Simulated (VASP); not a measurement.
A run of VASP 6.6.1 is set up as follows.

The input INCAR:

```
PREC = Accurate
ENCUT = 520
EDIFF = 1E-6
ISMEAR = 0
SIGMA = 0.05
LREAL = F
LASPH = T
NELM = 100
ALGO = Normal
ISIF = 2
LWAVE = F
LCHARG = F
GGA = CA
NBANDS = 46
```

KPOINTS

```
Automatic mesh
0
Gamma
  10 10 3
```

File POSCAR:

```
GaN
1.0
   -3.1799996605      0.0000000000      0.0000000000
   -1.5899998302     -2.7539604900      0.0000000000
   -1.1924998727     -0.6884901225     10.3320000000
Ga N
4 4
Direct
    0.1067708333      0.1067708333      0.9062500000
    0.2317708333      0.2317708333      0.4062500000
    0.6276041667      0.6276041667      0.1562500000
    0.5026041667      0.5026041667      0.6562500000
    0.3098958333      0.3098958333      0.0937500000
    0.1848958333      0.1848958333      0.5937500000
    0.5807291667      0.5807291667      0.3437500000
    0.4557291667      0.4557291667      0.8437500000
```

Potentials or basis: VASP PAW LDA potentials, release 64 (Ga_d, N).

Run with:

```console
$ cat potpaw_LDA.64/Ga_d/POTCAR potpaw_LDA.64/N/POTCAR > POTCAR
$ mpirun -np 1 vasp_std > vasp.out
```

(1) What does it give for the largest force?

(2) What does it give for the band gap on the k mesh?

(3) What does it give for the pressure?

Results:

(1) 1.444 eV/Å.

(2) 0.99 eV.

(3) -4.2 GPa.

Caveat: the cell stands under tension; forces of over 1 eV/Å act on the atoms, so gaps and moduli don't describe the material at rest.

Cost: the LDA single point behind this (8 atoms in its input) took 10 min of wall time on one MPI rank of Intel Xeon 8259CL. The host was shared with other jobs.
